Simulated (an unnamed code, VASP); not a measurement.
# InSe: VASP beside the unnamed code

```
CELL_PARAMETERS angstrom
5.84015 -2.04175 0.10903
5.84015 2.04175 0.10903
-1.63801 0.00000 4.10592
ATOMIC_POSITIONS crystal
In 0.11514 0.11514 0.98114
In 0.88486 0.88486 0.01886
Se 0.34747 0.34747 0.36733
Se 0.65253 0.65253 0.63267
```

Alike in both runs: functional LDA; k mesh 8 × 8 × 6; occupations gaussian, width 0.02 eV; no spin polarisation.

The unnamed code relaxed the structure, and its values are those at the end. VASP's run is a single point on that final structure, the one shown.

|  | VASP | unnamed code |
| --- | --- | --- |
| version | VASP 6.6.1 | unnamed code |
| potentials or method | VASP PAW LDA potentials, release 64 (In_d, Se) | scalar-relativistic, plane waves, PAW |
| plane-wave cutoff (eV) | 520 | 600 |
| valence electrons in the cell | 38 | 58 |

```csv
,VASP,unnamed code,unnamed code less VASP
gap on the k mesh at the Fermi level (eV),0.50,0.49,-0.009
least direct gap on the mesh (eV),0.98,0.97,-0.007
pressure (GPa),0.2,0.0,-0.18
rms of the force components (eV/Å),0.012,0.000,-0.0113
```

The unnamed code warns that its potentials were made for another functional, while VASP's fit it. LDA's correlation is that of Perdew and Zunger in VASP and of Perdew and Wang (1992) in the unnamed code. VASP's potentials hold 38 valence electrons a cell and the unnamed code's 58, so a difference there can come from the potentials and not from the codes.

Cost of the runs:

|  | VASP | unnamed code |
| --- | --- | --- |
| wall time | not given | 5.5 min |
| run on | 1 core | 2 threads |
| processor | Intel Xeon Platinum 8488C (Sapphire Rapids) | Intel Xeon Platinum 8488C (Sapphire Rapids) |
| launch command | `mpirun -np 1 vasp_std > vasp.out` | `dft run input.yaml --threads 2 --pin off --max-ram 6144MiB --backend cpu --events-out ev --progress --plain --runs-dir out` |

Each time is that of a single run on a host shared with other jobs, which can slow it. The unnamed code's time covers its whole relaxation, of 15 steps. The unnamed code was a development build.
